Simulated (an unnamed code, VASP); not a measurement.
**Ga3O4 in VASP and in the unnamed code**

```
Ga O
1.0
     0.00000    4.30000    4.30000
     4.30000    0.00000    4.30000
     4.30000    4.30000    0.00000
Ga O
6 8
Direct
  0.75000 0.75000 0.75000
  0.50000 0.50000 0.50000
  0.12500 0.62500 0.12500
  0.12500 0.12500 0.62500
  0.12500 0.12500 0.12500
  0.62500 0.12500 0.12500
  0.88750 0.88750 0.88750
  0.36250 0.36250 0.36250
  0.36250 0.91250 0.36250
  0.91250 0.36250 0.36250
  0.88750 0.33750 0.88750
  0.33750 0.88750 0.88750
  0.88750 0.88750 0.33750
  0.36250 0.36250 0.91250
```

Alike in both runs: task relaxation of cell and atoms; functional PBE; k mesh 3 × 3 × 3; occupations gaussian, width 0.2 eV; no spin polarisation.

|  | VASP | unnamed code |
| --- | --- | --- |
| version | VASP 6.6.1 | unnamed code |
| potentials or method | VASP PAW PBE potentials, release 64 (Ga_d, O_h) | scalar-relativistic, plane waves, PAW |
| plane-wave cutoff (eV) | 1340 | 420 |
| valence electrons in the cell | 126 | 126 |

|  | VASP | unnamed code | unnamed code less VASP |
| --- | --- | --- | --- |
| gap on the k mesh at the Fermi level, each at its own relaxed structure (eV) | none | none | - |
| relaxed volume (Å³/atom) | 11.50 | 11.36 | -0.146 |
| relaxed length of the cell vector where the two differ most in proportion (Å) | 6.107 | 6.081 | -0.0260 |

A gap of «none» marks a metal or a gap that the smearing closes.

The k mesh is coarse, so the values compare programs but aren't converged.

Cost of the runs:

- unnamed code: 4 s of wall time on 1 thread of an Intel Xeon 6975P-C (Granite Rapids), started by `dft run input.yaml --threads 1 --pin off --max-ram 2560MiB --backend cpu --events-out ev --progress --plain --runs-dir out`.

Each time is that of a single run on a shared host, so it is rough. The unnamed code's time covers its whole relaxation, of 2 steps. The unnamed code was a development build.
